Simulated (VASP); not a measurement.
Here is a VASP 6.6.1 calculation.

Contents of INCAR:

```
PREC = Accurate
ENCUT = 520
EDIFF = 1E-6
ISMEAR = -1
SIGMA = 0.05
LREAL = False
LASPH = True
NELM = 120
ALGO = Normal
ISIF = 2
LWAVE = False
LCHARG = False
GGA = PE
IVDW = 12
NBANDS = 52
GGA_COMPAT = False
```

Contents of KPOINTS:

```
regular mesh
0
Gamma
  1 1 1
```

Contents of POSCAR:

```
H5CF
1.0
    7.9602190000      0.0000000000      0.0000000000
    0.0000000000      7.9602190000      0.0000000000
    0.0000000000      0.0000000000      7.9602190000
F H C
4 20 4
Direct
    1.0082134675     -0.1392926501      0.1521691803
    0.4762054913      0.6201336923      0.6904207032
    0.9209545617      0.7871391478      0.7350174662
    0.2170543298      0.7565746621      0.5207143170
    1.0002237376     -0.0596340377      0.0618952820
    0.5331134734      0.5215560024      0.6931970088
    1.0144947017      0.8316479735      0.7758078013
    0.1666662689      0.8209321879      0.4294605462
    0.0766813074      0.3779418632      0.9544586650
    0.2182728892      0.2708091323      0.7901667027
    0.1615156568      0.4895593953      0.7934580694
    0.0037813030      0.3645753967      0.7268895491
    0.5591680329      0.1023087430      0.2276947406
    0.6805968529      0.1940398876      0.3706305065
    0.4767582399      0.3068885416      0.3248151841
    0.6701951291      0.3088985366      0.1619176558
    0.6607858402      0.1251975605      0.7060609765
    0.4247873080      0.0510036219      0.6967521873
    0.5480376859      0.0352377240      0.9043846658
    0.6010638652     -0.0890302139      0.6951190664
    0.6742151190      0.7544516049      0.1553349223
    0.5306261046      0.6175458238     -0.0028893677
    0.4996344950      0.6086767211      0.2176070784
    0.7265754874      0.5543063577      0.1364158448
    0.1117808442      0.3694370720      0.8229924327
    0.5895566441      0.2420159546      0.2596034104
    0.5648713936      0.0337302278      0.7503562402
    0.5834889718      0.6364774637      0.1243810001
```

Potentials or basis: VASP PAW PBE potentials, release 64 (F, H, C).

Command:

```console
$ cat potpaw_PBE.64/F/POTCAR potpaw_PBE.64/H/POTCAR potpaw_PBE.64/C/POTCAR > POTCAR
$ mpirun -np 1 vasp_gam > vasp.out
```

**Question.** What does it give for the dispersion energy per atom?

**Answer.** -0.018 eV.

**Question.** Estimate the largest force.

**Answer.** 7.362 eV/Å.

Stress tensor (GPa, compression positive):
```
-3.55  1.11 -0.64
 1.11 -1.02 -0.12
-0.64 -0.12 -2.74
```

Caveat: the k points lie up to 0.79 Å⁻¹ apart; the atoms stand as in a frame of molecular dynamics.

Timing: the PBE+D3(BJ) single point behind this (28 atoms in its input) took 71 s of wall time on one MPI rank of Intel Xeon 8481C. The host was shared with other jobs, which can slow a run.
